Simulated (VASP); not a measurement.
Here is a VASP 6.6.1 calculation.

Contents of INCAR:

```
SYSTEM = LaSi15C15
  ALGO = Normal
  EDIFF = 1E-6
  ENCUT = 520
  GGA = PE
  GGA_COMPAT = .False.
  ISIF = 2
  ISMEAR = -1
  ISPIN = 2
  LASPH = .True.
  LCHARG = .False.
  LMAXMIX = 6
  LORBIT = 11
  LREAL = Auto
  LWAVE = .False.
  MAGMOM = 0 0.07 0 0 0.01 0 0 0 0 0 0 0 0.01 0 0 0.05 0.03 0 0 0.01 0.02 0.01 0.02 0.03 0.01 0 0.02 0.05 0.02 0.01 0.02
  NBANDS = 90
  NELM = 200
  NUPDOWN = 1.0
  PREC = Accurate
  SIGMA = 0.01
```

The input KPOINTS:

```
k-points
0
Gamma
  1 1 1
  0 0 0
```

The input POSCAR:

```
LaSi15C15
1.0
    6.1879230300      0.0000000560      0.0000000000
   -3.0939615635      5.3588985120      0.0000000000
    0.0000000000      0.0000000000     10.1287833600
Si La C
15 1 15
Direct
    0.3339302289      0.1695260937      0.9373963448
   -0.0071509979     -0.0143133425      0.7075230157
   -0.0020388642     -0.0041254446      0.1832948963
    0.3349599712      0.6698914587      0.9381392166
    0.1737710584      0.8190307514      0.4272033204
    0.0006714894      0.5114489095      0.6918856876
    0.0015576237      0.4905391398      0.1846125281
    0.8356171644      0.1695212713      0.9373842881
    0.6740557798      0.3480910725      0.4350018098
    0.5018960911      0.0037803300      0.6859043346
    0.4999478454     -0.0001527179      0.1858190297
    0.8318163411      0.6636036402      0.9429848795
    0.6451888988      0.8189828308      0.4272197732
    0.5107796436      0.5114331586      0.6918868210
    0.4890352059      0.4905386258      0.1846202849
    0.1392842086      0.2786247629      0.4771539576
    0.3340163249      0.1706461581      0.7446944241
    0.1596212355      0.3191876318      0.2251198776
   -0.0017520460     -0.0035240881     -0.0057516250
    0.3372586806      0.6744938837      0.7460671295
    0.1669815741      0.8258574860      0.2417403107
   -0.0165682552      0.5301778101      0.5077205297
    0.0016633054      0.5018334693     -0.0031579040
    0.8366539431      0.1706549800      0.7446865362
    0.6672777413      0.3344982531      0.2479368857
    0.5056794853      0.0113568232      0.4968475554
    0.5022082887      0.0043886482     -0.0044480201
    0.8295512039      0.6591062576      0.7610986728
    0.6589225704      0.8258595018      0.2417662811
    0.5467283681      0.5301261771      0.5077200780
    0.5002072196      0.5018431027     -0.0031496018
```

Potentials or basis: VASP PAW PBE potentials, release 64 (Si, La, C).

Run with:

```console
$ cat potpaw_PBE.64/Si/POTCAR potpaw_PBE.64/La/POTCAR potpaw_PBE.64/C/POTCAR > POTCAR
$ mpirun -np 1 vasp_gam > vasp.out
```

(1) What does it give for the pressure?

(2) What does it give for the largest force?

Results:

(1) 12.2 GPa.

(2) 0.026 eV/Å.

Caveat: the k points lie up to 1.17 Å⁻¹ apart, too coarse for converged energies, forces and pressures; the total moment is fixed, so each spin has its own Fermi level and the state may be an excited one.

The PBE single point behind this (31 atoms in its input) took 5.6 min of wall time on one MPI rank of Intel Xeon 8481C. The host was shared, so the time is rough.
